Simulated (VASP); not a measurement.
Input of a VASP 6.6.1 run:

INCAR

```
SYSTEM = LiF
PREC = Accurate ; ENCUT = 750
EDIFF = 1E-6 ; ISMEAR = 0
SIGMA = 0.02 ; LREAL = .False.
LASPH = .True. ; NELM = 120
ALGO = Normal ; ISIF = 2
LWAVE = .False. ; LCHARG = .False.
GGA = PE ; IVDW = 12
NBANDS = 12 ; GGA_COMPAT = .False.
```

KPOINTS

```
regular mesh
0
Gamma
  10 10 10
  0 0 0
```

File POSCAR:

```
LiF
1.0
    0.0000000000      1.9383003784      1.9383003784
    1.9383003784      0.0000000000      1.9383003784
    1.9383003784      1.9383003784      0.0000000000
Li F
1 1
Direct
    0.0000000000      0.0000000000      0.0000000000
    0.5000000000      0.5000000000      0.5000000000
```

Potentials or basis: VASP PAW PBE potentials, release 64 (Li_sv, F).

Command:

```console
$ cat potpaw_PBE.64/Li_sv/POTCAR potpaw_PBE.64/F/POTCAR > POTCAR
$ mpirun -np 1 vasp_std > vasp.out
```

What does it give for the band gap on the k mesh?

10.18 eV.

Predict the dispersion energy per atom.

-0.201 eV.

 As with any semilocal functional, this PBE gap is likely too small.

Timing: the PBE+D3(BJ) single point behind this (2 atoms in its input) took 7.1 s (wall time) on one MPI rank of Intel Xeon (Emerald Rapids). The host was shared, so the time is rough.
